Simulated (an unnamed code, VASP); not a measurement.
# Two plane-wave programs on BaF2

```
Ba F
1.0
     0.00000    3.10005    3.10005
     3.10005    0.00000    3.10005
     3.10005    3.10005    0.00000
Ba F
1 2
Cartesian
  0.0000 0.0000 0.0000
  1.5500 1.5500 1.5500
  4.6501 4.6501 4.6501
```

Alike in both runs: task single point; functional PBE; k mesh 6 × 6 × 6; occupations fermi-dirac, width 0.05 eV; no spin polarisation.

|  | VASP | unnamed code |
| --- | --- | --- |
| version | VASP 6.6.1 | unnamed code |
| potentials or method | VASP PAW PBE potentials, release 64 (Ba_sv, F_h), cutoff 1350 eV | plane waves, PAW |
| valence electrons in the cell | 24 | 24 |

```tsv
	VASP	unnamed code	unnamed code less VASP
pressure (GPa)	2.2	1.3	-0.95
```

The functional is the same, so the differences come from potentials, cutoffs and numerics.

Spin-orbit coupling is off throughout.
